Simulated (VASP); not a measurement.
# Co: single point with PBEsol+D4

The system is Co.

```
Co
1.0
     2.44464    0.00000    0.00000
    -1.22232    2.11712    0.00000
     0.00000    0.00000    3.94513
Co
2
Direct
  0.33333 0.66667 0.75000
  0.66667 0.33333 0.25000
```

```
Program                : VASP 6.6.1
Task                   : single point
Functional             : PBEsol
Dispersion             : D4
Potentials or basis    : VASP PAW PBE potentials, release 64 (Co)
Cutoff                 : 520 eV
k mesh                 : 12 × 12 × 7
Occupations            : fermi-dirac, width 0.05 eV
Spin                   : collinear spin, ferromagnetic start
Starting moments       : [2.0, 2.0] μB
Dipole correction      : no
Further INCAR settings : ALGO = Normal; EDIFF = 1e-07; NBANDS = 20
```

```yaml
Pressure: -1.0 GPa
Net_moment: 3.07 μB per cell
Site_moments: Co +1.54 μB
Valence_electrons_inside_the_program's_atomic_spheres: Co 8.40
Dispersion_energy_per_atom: -0.260 eV
```

Levels at points of the mesh, in eV from the Fermi level:
Spin up:
```
           k point  band 7  band 8  band 9  band 10  band 11  band 12  band 13  band 14
(0.00, 0.00, 0.00)   -2.28   -1.90   -1.90    -0.68    -0.68    -0.13     6.94    22.41
(0.50, 0.00, 0.00)   -2.19   -0.54   -0.42    -0.37     1.49     3.63    10.16    10.88
```
Spin down:
```
           k point  band 4  band 5  band 6  band 7  band 8  band 9  band 10  band 11
(0.00, 0.00, 0.00)   -1.09   -1.09   -0.69   -0.69   -0.24   -0.24    -0.11     1.10
(0.50, 0.00, 0.00)   -1.97   -1.27   -1.15   -0.70    1.24    1.39     1.42     2.72
```

Wall time 45 s on 1 thread of Intel(R) Xeon(R) Platinum 8488C (Sapphire Rapids) (shared host), peak memory 0.16 GiB.

Caveat: the PAW data sets were made with another functional, which shifts forces and pressure a little.
